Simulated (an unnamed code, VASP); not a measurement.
# Two plane-wave programs on Ge2SbO3

File INCAR:

```
SYSTEM = Ge2SbO3
ALGO = Fast ; EDIFF = 1E-6
EDIFFG = -0.04 ; ENCUT = 600
GGA = PE ; IBRION = 2
ISIF = 3 ; ISMEAR = 0
LASPH = .TRUE. ; LCHARG = .FALSE.
LREAL = .FALSE. ; LWAVE = .FALSE.
NELM = 60 ; NSW = 90
PREC = Accurate ; SIGMA = 0.1
```

The input KPOINTS:

```
k-points
0
G
  6 6 6
  0 0 0
```

File POSCAR:

```
Ge2SbO3
1.0
    2.8476657938      1.6441006126      3.8750870606
   -2.8476657938      1.6441006126      3.8750870606
    0.0000000000     -3.2882012252      3.8750870606
Ge Sb O
2 1 3
Direct
    0.2417808064      0.2417808064      0.2417808064
    0.7582191936      0.7582191936      0.7582191936
    0.5000000000      0.5000000000      0.5000000000
    0.0000000000      0.0000000000      0.5000000000
    0.5000000000      0.0000000000      0.0000000000
    0.0000000000      0.5000000000      0.0000000000
```

Input for the unnamed code:

```yaml
crystal:
  lattice:
    - [2.8476657938, 1.6441006126, 3.8750870606]
    - [-2.8476657938, 1.6441006126, 3.8750870606]
    - [0.0, -3.2882012252, 3.8750870606]
  atoms:
    - { symbol: Ge, position: [0.2417808064, 0.2417808064, 0.2417808064] }
    - { symbol: Ge, position: [0.7582191936, 0.7582191936, 0.7582191936] }
    - { symbol: Sb, position: [0.5, 0.5, 0.5] }
    - { symbol: O, position: [0.0, 0.0, 0.5] }
    - { symbol: O, position: [0.5, 0.0, 0.0] }
    - { symbol: O, position: [0.0, 0.5, 0.0] }
basis:
  ecutwfc: 420
kpoints:
  mp_grid: { grid: [6, 6, 6] }
hamiltonian:
  xc: pbe
scf:
  occupations: { method: gaussian, width: 0.1 }
  lower_state_search: "off"
output:
  forces: true
  stress: true
  eigenvalues: true
relax:
  adjacent_minimum: "off"
  f_tol: 0.04
  max_steps: 70
  cell: { stress_tol: 0.4 }
```

Alike in both runs: task relaxation of cell and atoms; functional PBE; k mesh 6 × 6 × 6; occupations gaussian, width 0.1 eV; no spin polarisation.

```csv
,VASP,unnamed code
version,VASP 6.6.1,unnamed code
potentials or method,"VASP PAW PBE potentials, release 64 (Ge_d, Sb, O)","scalar-relativistic, plane waves, PAW"
plane-wave cutoff (eV),600,420
valence electrons in the cell,51,61
```

|  | VASP | unnamed code | unnamed code less VASP |
| --- | --- | --- | --- |
| gap on the k mesh at the Fermi level, each at its own relaxed structure (eV) | none | none | - |
| relaxed volume (Å³/atom) | 18.01 | 18.07 | +0.057 |
| relaxed length of the cell vector where the two differ most in proportion (Å) | 5.069 | 5.073 | +0.0038 |

A gap of «none» marks a metal or a gap that the smearing closes. VASP's potentials hold 51 valence electrons a cell and the unnamed code's 61, so a difference there can come from the potentials and not from the codes.

Neither program's run includes spin-orbit coupling.

How long it took:

- unnamed code: 25 s of wall time on 1 thread of an Intel Xeon 6975P-C (Granite Rapids), started by `dft run input.yaml --threads 1 --pin off --max-ram 2560MiB --backend cpu --events-out ev --progress --plain --runs-dir out`.

Each run was timed once on a shared host, so it is rough. The unnamed code's time covers its whole relaxation, of 4 steps. The unnamed code was a development build. These times show the scale of the cost.
